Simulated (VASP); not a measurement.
# TaRu19 in VASP: single point with r2SCAN+rVV10

Aim: the single point of TaRu19 with r2SCAN+rVV10.

All numbers are computed with VASP 6.6.1; they aren't measurements. Logs are shortened: lines on timing, memory, paths and dates and some standing lists are left out, and cuts for length are marked.

## (1) The cell of the first run

The cell holds a slab with vacuum, 20 atoms: a = 5.392 Å, b = 5.392 Å, c = 20.519 Å, α = 90.00°, β = 90.00°, γ = 120.00°.

## (2) Single point, r2SCAN+rVV10

Contents of POSCAR:

```
TaRu19
1.0
    5.3917944966      0.0000000000      0.0000000000
   -2.6958972483      4.6694310060      0.0000000000
    0.0000000000      0.0000000000     20.5186344025
Ru Ta
19 1
Direct
    0.1666666667      0.3333333333      0.2942557077
    0.1649035579      0.8324517790      0.2935492604
    0.6675482210      0.3350964421      0.2935492604
    0.6675482210      0.8324517790      0.2935492604
    0.3345160498      0.1654839502      0.3926034871
    0.3345160498      0.6690320995      0.3926034871
    0.8309679005      0.1654839502      0.3926034871
    0.8333333333      0.6666666667      0.3950250651
    0.1636324369      0.8318162184      0.4999999985
    0.6681837816      0.3363675631      0.4999999985
    0.6681837816      0.8318162184      0.4999999985
    0.3345160640      0.1654839360      0.6073965086
    0.3345160640      0.6690321280      0.6073965086
    0.8309678720      0.1654839360      0.6073965086
    0.8333333333      0.6666666667      0.6049749367
    0.1666666667      0.3333333333      0.7057442900
    0.1649035486      0.8324517743      0.7064507427
    0.6675482257      0.3350964514      0.7064507427
    0.6675482257      0.8324517743      0.7064507427
    0.1666666667      0.3333333333      0.5000000086
```

Contents of INCAR.step1:

```
SYSTEM = TaRu19
ALGO     = Normal         ! electronic algorithm
DIPOL    = 0.5 0.5 0.500
EDIFF    = 1E-5           ! SCF threshold, eV
ENCUT    = 440            ! plane-wave cutoff, eV
GGA      = PE             ! functional
GGA_COMPAT= .False.      
IDIPOL   = 3            
ISMEAR   = 1              ! smearing method
LASPH    = .True.         ! aspherical terms in the spheres
LCHARG   = .False.        ! write CHGCAR
LDIPOL   = .True.       
LREAL    = .False.        ! projectors in reciprocal space
LWAVE    = .True.         ! write WAVECAR
NBANDS   = 154            ! bands
NELM     = 120            ! most SCF steps
NELMDL   = -8           
PREC     = Accurate       ! precision mode
SIGMA    = 0.1            ! smearing width, eV
```

Contents of INCAR.step2:

```
SYSTEM = TaRu19
ALGO     = Normal         ! electronic algorithm
BPARAM   = 11.95        
CPARAM   = 0.0093       
DIPOL    = 0.5 0.5 0.500
EDIFF    = 1E-6           ! SCF threshold, eV
ENCUT    = 440            ! plane-wave cutoff, eV
GGA_COMPAT= .False.      
IDIPOL   = 3            
ISIF     = 2              ! what is computed and relaxed
ISMEAR   = 1              ! smearing method
ISTART   = 1            
IVDW_NL  = 2            
LASPH    = .True.         ! aspherical terms in the spheres
LCHARG   = .False.        ! write CHGCAR
LDIPOL   = .True.       
LMIXTAU  = .True.       
LREAL    = .False.        ! projectors in reciprocal space
LUSE_VDW = .True.       
LWAVE    = .False.        ! write WAVECAR
METAGGA  = R2SCAN         ! meta-GGA
NBANDS   = 154            ! bands
NELM     = 120            ! most SCF steps
PREC     = Accurate       ! precision mode
SIGMA    = 0.1            ! smearing width, eV
```

Contents of KPOINTS:

```
k-points
0
Gamma
  6 6 1
  0 0 0
```

Potentials or basis: VASP PAW PBE potentials, release 64 (Ru_pv, Ta_pv).

Started as:

```
$ cat potpaw_PBE.64/Ru_pv/POTCAR potpaw_PBE.64/Ta_pv/POTCAR > POTCAR
$ cp INCAR.step1 INCAR
$ mpirun -np 1 vasp_std > vasp.out
$ cp INCAR.step2 INCAR
$ mpirun -np 1 vasp_std > vasp.out
```

OUTCAR:

```text
SYSTEM = TaRu19
   BPARAM = 11.95
   EDIFF = 1E-6
   ENCUT = 440
   ISIF = 2
   ISMEAR = 1
   ISTART = 1
   IVDW_NL = 2
   LASPH = .True.
   LREAL = .False.
   METAGGA = R2SCAN
   NELM = 120
   PREC = Accurate

 ion  position               nearest neighbor table
   1  0.167  0.333  0.294-   6 2.56   5 2.56   7 2.56   2 2.70   3 2.70   4 2.70   4 2.70   2 2.70
                             3 2.70
   2  0.165  0.832  0.294-   5 2.56   6 2.56   8 2.59   3 2.68   4 2.68   1 2.70   1 2.70   3 2.71
                             4 2.71
   3  0.668  0.335  0.294-   5 2.56   7 2.56   8 2.59   4 2.68   2 2.68   1 2.70   1 2.70   4 2.71
                             2 2.71
   4  0.668  0.832  0.294-   7 2.56   6 2.56   8 2.59   3 2.68   2 2.68   1 2.70   1 2.70   3 2.71
                             2 2.71
   5  0.335  0.165  0.393-   1 2.56   2 2.56   3 2.56   6 2.68   7 2.68   8 2.70   8 2.70   9 2.70
                            10 2.70  20 2.70   6 2.72   7 2.72
   6  0.335  0.669  0.393-   1 2.56   4 2.56   2 2.56   5 2.68   7 2.68   8 2.70   8 2.70  11 2.70
                             9 2.70  20 2.70   5 2.72   7 2.72
   7  0.831  0.165  0.393-   1 2.56   4 2.56   3 2.56   6 2.68   5 2.68   8 2.70   8 2.70  11 2.70
                            10 2.70  20 2.70   6 2.72   5 2.72
   8  0.833  0.667  0.395-   3 2.59   2 2.59   4 2.59  11 2.65  10 2.65   9 2.65   7 2.70   6 2.70
                             5 2.70   5 2.70   7 2.70   6 2.70
   9  0.164  0.832  0.500-   8 2.65  15 2.65  10 2.67  11 2.67  20 2.70  20 2.70  13 2.70  12 2.70
[... 9 lines left out ...]
  14  0.831  0.165  0.607-  16 2.56  19 2.56  18 2.56  13 2.68  12 2.68  15 2.70  15 2.70  10 2.70
                            11 2.70  20 2.70  13 2.72  12 2.72
  15  0.833  0.667  0.605-  19 2.59  18 2.59  17 2.59  11 2.65  10 2.65   9 2.65  14 2.70  13 2.70
                            12 2.70  12 2.70  14 2.70  13 2.70
  16  0.167  0.333  0.706-  12 2.56  13 2.56  14 2.56  17 2.70  18 2.70  19 2.70  19 2.70  17 2.70
                            18 2.70
  17  0.165  0.832  0.706-  12 2.56  13 2.56  15 2.59  18 2.68  19 2.68  16 2.70  16 2.70  18 2.71
                            19 2.71
  18  0.668  0.335  0.706-  14 2.56  12 2.56  15 2.59  17 2.68  19 2.68  16 2.70  16 2.70  19 2.71
                            17 2.71
  19  0.668  0.832  0.706-  14 2.56  13 2.56  15 2.59  18 2.68  17 2.68  16 2.70  16 2.70  18 2.71
                            17 2.71
  20  0.167  0.333  0.500-   9 2.70  11 2.70  11 2.70   9 2.70  10 2.70  10 2.70  12 2.70  13 2.70
                            14 2.70   6 2.70   5 2.70   7 2.70

  LATTYP: Found a hexagonal cell.
 ALAT       =     5.3917944966
 C/A-ratio  =     3.8055297574

  Lattice vectors:

 A1 = (   5.3917944966,   0.0000000000,   0.0000000000)
 A2 = (  -2.6958972483,   4.6694310060,   0.0000000000)
 A3 = (   0.0000000000,   0.0000000000,  20.5186344025)

Analysis of symmetry for initial positions (statically):
=====================================================================
 Subroutine PRICEL returns:
 Original cell was already a primitive cell.

 Routine SETGRP: Setting up the symmetry group for a
 hexagonal supercell.

 Subroutine GETGRP returns: Found 12 space group operations
 (whereof  4 operations were pure point group operations)
 out of a pool of 24 trial point group operations.

The static configuration has the point symmetry C_2v.
 The point group associated with its full space group is D_3h.

Analysis of symmetry for dynamics (positions and initial velocities):
=====================================================================
 Subroutine PRICEL returns:
 Original cell was already a primitive cell.

 Routine SETGRP: Setting up the symmetry group for a
 hexagonal supercell.

 Subroutine GETGRP returns: Found 12 space group operations
 (whereof  4 operations were pure point group operations)
 out of a pool of 24 trial point group operations.

The dynamic configuration has the point symmetry C_2v.
 The point group associated with its full space group is D_3h.

 Subroutine INISYM returns: Found 12 space group operations
 (whereof  4 operations are pure point group operations),
 and found     1 'primitive' translations

----------------------------------------------------------------------------------------

                                     Primitive cell

  volume of cell :     516.5897

  direct lattice vectors                    reciprocal lattice vectors
     5.391794497  0.000000000  0.000000000     0.185467009  0.107079428  0.000000000
    -2.695897248  4.669431006  0.000000000     0.000000000  0.214158855  0.000000000
     0.000000000  0.000000000 20.518634402     0.000000000  0.000000000  0.048736187

  length of vectors
     5.391794497  5.391794497 20.518634402     0.214158855  0.214158855  0.048736187

  position of ions in fractional coordinates (direct lattice)
[... 65 lines left out ...]
 Subroutine IBZKPT returns following result:
 ===========================================

 Found      7 irreducible k-points:

 Following reciprocal coordinates:
            Coordinates               Weight
  0.000000  0.000000  0.000000      1.000000
  0.166667  0.000000  0.000000      6.000000
  0.333333  0.000000  0.000000      6.000000
  0.500000  0.000000  0.000000      3.000000
  0.166667  0.166667  0.000000      6.000000
  0.333333  0.166667  0.000000     12.000000
  0.333333  0.333333  0.000000      2.000000
   k-points           NKPTS =      7   k-points in BZ     NKDIM =      7   number of bands    NBANDS=    154
   number of dos      NEDOS =    301   number of ions     NIONS =     20
   total plane-waves  NPLWV = 224000
   dimension x,y,z NGX =    40 NGY =   40 NGZ =  140
   dimension x,y,z NGXF=    80 NGYF=   80 NGZF=  280
   ions per type =              19   1
   NGX,Y,Z   is equivalent  to a cutoff of  12.33, 12.33, 11.34 a.u.
   NGXF,Y,Z  is equivalent  to a cutoff of  24.67, 24.67, 22.69 a.u.
 SYSTEM =  TaRu19
   PREC   = accura    normal or accurate (medium, high low for compatibility)
   ISTART =      1    job   : 0-new  1-cont  2-samecut
   ICHARG =      0    charge: 1-file 2-atom 10-const
   ISPIN  =      1    spin polarized calculation?
   LNONCOLLINEAR =      F non collinear calculations
   LSORBIT =      F    spin-orbit coupling
   LASPH  =      T    aspherical Exc in radial PAW
   ENCUT  =  440.0 eV  32.34 Ry    5.69 a.u.   9.22  9.22 35.09*2*pi/ulx,y,z
   NELM   =    120;   NELMIN=  2; NELMDL=  0     # of ELM steps
   EDIFF  = 0.1E-05   stopping-criterion for ELM
   LREAL  =      F    real-space projection
   EDIFFG = 0.1E-04   stopping-criterion for IOM
   NSW    =      0    number of steps for IOM
   IBRION =     -1    ionic relax: 0-MD 1-quasi-New 2-CG
   NFREE  =      0    steps in history (QN), initial steepest desc. (CG)
   ISIF   =      2    stress and relaxation
   ISYM   =      2    0-nonsym 1-usesym 2-fastsym
   POTIM  = 0.5000    time-step for ionic-motion
   TEBEG  =    0.0;   TEEND  =   0.0 temperature during run
   PSTRESS=    0.0 pullay stress
   NELECT =     277.0000    total number of electrons
   NUPDOWN=      -1.0000    fix difference up-down
   EMIN   =  10.00;   EMAX   =-10.00  energy-range for DOS
   EFERMI =   0.00;   METHOD = LEGACY
   ISMEAR =     1;   SIGMA  =   0.10  broadening in eV -4-tet -1-fermi 0-gaus
   EFERMI_NEDOS =   21; number of points for ismear=-14 and -15
   IALGO  =     38    algorithm
   IMIX   =      4    mixing-type and parameters
     AMIX     =   0.40;   BMIX     =  1.00
     AMIX_MAG =   1.60;   BMIX_MAG =  1.00
  volume/ion in A,a.u.               =      25.83       174.31
  Fermi-wavevector in a.u.,A,eV,Ry     =   1.330004  2.513342 24.067478  1.768910
  Thomas-Fermi vector in A             =   2.459123
   LORBIT       =      0    0 simple, 1 ext, 2 COOP (PROOUT), +10 PAW based schemes
   METAGGA = R2SCAN    functional components
   LHFCALC =     F    Hartree Fock is set to
   AEXX    =    0.0000 exact exchange contribution
   IVDW_NL    =     2    kernel type
   BPARAM     =11.9500
   IVDW    =     0    specifies the selected vdW correction
   LEPSILON=     F    determine dielectric tensor
   LRPA    =     F    only Hartree local field effects (RPA)
 non-spin polarized calculation
 Methfessel and Paxton  Order N= 1 SIGMA  =   0.10
  energy-cutoff  :      440.00
  volume of cell :      516.59
 maximum number of plane-waves:     10850
 NGX is ok and might be reduce to    40

 number of electron     277.0000032 magnetization

 dipolmoment           0.000000      0.000000      0.000021 electrons x Angstroem

 Free energy of the ion-electron system (eV)
  ---------------------------------------------------
  ext. energy  EPLUGINS =         0.00000000
  ---------------------------------------------------
  free energy    TOTEN  =      -517.76842110 eV

  energy without entropy =     -517.76724726  energy(sigma->0) =     -517.76802982

 E-fermi :   4.2909     XC(G=0):  -9.0403

 val. band max:        4.2512686406   @ k =   0.5000   0.0000   0.0000
 cond. band min:       4.3014729066   @ k =   0.3333   0.1667   0.0000
 fundamental gap:      0.0502042661
 Fermi energy:         4.2909308711

 k-point     1 :       0.0000    0.0000    0.0000
  band No.  band energies     occupation
      1     -40.7671      2.00000
      2     -40.7671      2.00000
      3     -40.7601      2.00000
      4     -40.7187      2.00000
      5     -40.7187      2.00000
      6     -40.7117      2.00000
[... 1060 lines left out ...]
    149       5.0790     -0.00000
    150       5.0813     -0.00000
 [bands above 150 left out]

------------------------ aborting loop because EDIFF is reached ----------------------------------------

 vacuum level on the upper side and lower side of the slab       (xc-potential included)         0.022         0.023

  FORCE on cell =-STRESS in cart. coord.  units (eV):
  Direction    XX          YY          ZZ          XY          YZ          ZX
  --------------------------------------------------------------------------------------
  -------------------------------------------------------------------------------------
  Total       -3.0416598     -3.0416598      1.8388714      0.0000000     -0.0000000      0.0000000
  in kB       -9.4335568     -9.4335568      5.7031685      0.0000000     -0.0000000      0.0000000
  external PRESSURE =      -4.3879817 kB  Pullay stress =       0.0000000 kB

 VOLUME and BASIS-vectors are now :
 -----------------------------------------------------------------------------
  energy-cutoff  :      440.00
  volume of cell :      516.59
      direct lattice vectors                 reciprocal lattice vectors
     5.391794497  0.000000000  0.000000000     0.185467009  0.107079428  0.000000000
    -2.695897248  4.669431006  0.000000000     0.000000000  0.214158855  0.000000000
     0.000000000  0.000000000 20.518634402     0.000000000  0.000000000  0.048736187

 POSITION                                       TOTAL-FORCE (eV/Angst)
 -----------------------------------------------------------------------------------
      0.00000      1.55648      6.03773         0.000000      0.000000     -0.098429
     -1.35508      3.88708      6.02323        -0.034253     -0.019776     -0.095510
      2.69590      1.56471      6.02323        -0.000000      0.039551     -0.095510
      1.35508      3.88708      6.02323         0.034253     -0.019776     -0.095510
      1.35751      0.77272      8.05569         0.017219     -0.009941      0.035534
      0.00000      3.12400      8.05569         0.000000      0.019883      0.035534
[... 12 lines left out ...]
      1.35508      3.88708     14.49540         0.034253     -0.019776      0.095510
      0.00000      1.55648     10.25932        -0.000000      0.000000     -0.000000
 -----------------------------------------------------------------------------------
    total drift:                                0.000002     -0.000001      0.005986

  FREE ENERGIE OF THE ION-ELECTRON SYSTEM (eV)
  ---------------------------------------------------
  free  energy   TOTEN  =      -517.7684210988 eV

  energy  without entropy=     -517.7672472611  energy(sigma->0) =     -517.76802982

 vacuum level on the upper side and lower side of the slab         9.359         9.359
```

Wall time 69 min (1 thread of AMD EPYC 7R13 (Zen 3), shared host); peak memory 1.5 GiB.

What came out:

```
Free energy            : -517.7684 eV
Largest force          : 0.103 eV/Å
Band gap on the k mesh : zero (an odd number of electrons rules out a gap without spin polarisation)
```

Forces in eV/Å, atoms in the order of the input:
```
Ru   0.000  0.000 -0.098
Ru  -0.034 -0.020 -0.096
Ru   0.000  0.040 -0.096
Ru   0.034 -0.020 -0.096
Ru   0.017 -0.010  0.036
Ru   0.000  0.020  0.036
Ru  -0.017 -0.010  0.036
Ru   0.000  0.000  0.038
Ru   0.013  0.007  0.000
Ru   0.000 -0.015  0.000
Ru  -0.013  0.007  0.000
Ru   0.017 -0.010 -0.036
Ru   0.000  0.020 -0.036
Ru  -0.017 -0.010 -0.036
Ru   0.000  0.000 -0.038
Ru   0.000  0.000  0.098
Ru  -0.034 -0.020  0.096
Ru   0.000  0.040  0.096
Ru   0.034 -0.020  0.096
Ta   0.000  0.000  0.000
```

Caveat: the PAW data sets were made with another functional, which shifts forces and pressure a little; spin-orbit coupling is left out, which moves the levels of the heavy elements.

The gap in the log of VASP goes by the Fermi energy; the results here count the filled bands.